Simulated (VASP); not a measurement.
A run of VASP 6.6.1 is set up as follows.

Contents of INCAR:

```
SYSTEM = Na2Te2H
ALGO = Normal
EDIFF = 1E-6
ENCUT = 500
GGA = PE
GGA_COMPAT = .False.
ISIF = 2
ISMEAR = 0
LASPH = .True.
LCHARG = .True.
LELF = .True.
LREAL = .False.
LVHAR = .True.
LWAVE = .False.
NBANDS = 22
NELM = 120
PREC = Accurate
SIGMA = 0.2
```

KPOINTS

```
k-points
0
Gamma
  4 4 3
  0 0 0
```

Contents of POSCAR:

```
Na2Te2H
1.0
    4.4228335382      0.0000000000      0.0000000000
    0.0000000000      4.4228335382      0.0000000000
    0.0000000000      0.0000000000      8.0317938949
Na Te H
2 2 1
Direct
    0.0000000000      0.0000000000      0.5008455452
    0.5000000000      0.5000000000      0.1264782255
    0.5000000000      0.0000000000      0.8239808128
    0.0000000000      0.5000000000      0.8239808128
    0.5000000000      0.5000000000      0.3865332536
```

Potentials or basis: VASP PAW PBE potentials, release 64 (Na_pv, Te, H).

The run is started by

```bash
$ cat potpaw_PBE.64/Na_pv/POTCAR potpaw_PBE.64/Te/POTCAR potpaw_PBE.64/H/POTCAR > POTCAR
$ mpirun -np 1 vasp_std > vasp.out
```

**Question.** Predict the largest force.

**Answer.** 0.037 eV/Å.

**Question.** Estimate the band gap on the k mesh.

**Answer.** Zero (an odd number of electrons rules out a gap without spin polarisation).

**Question.** Predict the pressure.

**Answer.** -0.1 GPa.

Forces on the atoms (eV/Å):
```
Na   0.000  0.000  0.025
Na   0.000  0.000 -0.011
Te   0.000  0.000  0.012
Te   0.000  0.000  0.012
H    0.000  0.000 -0.037
```

Caveat: spin-orbit coupling is left out, which moves the levels of the heavy elements; an odd number of electrons without spin polarisation forces a metal; a magnetic or distorted state may lie lower.

Time and hardware: the PBE single point behind this (5 atoms in its input) took 67 s of wall time on one MPI rank of Intel Xeon (Emerald Rapids). The host was shared with other jobs, which can slow a run.
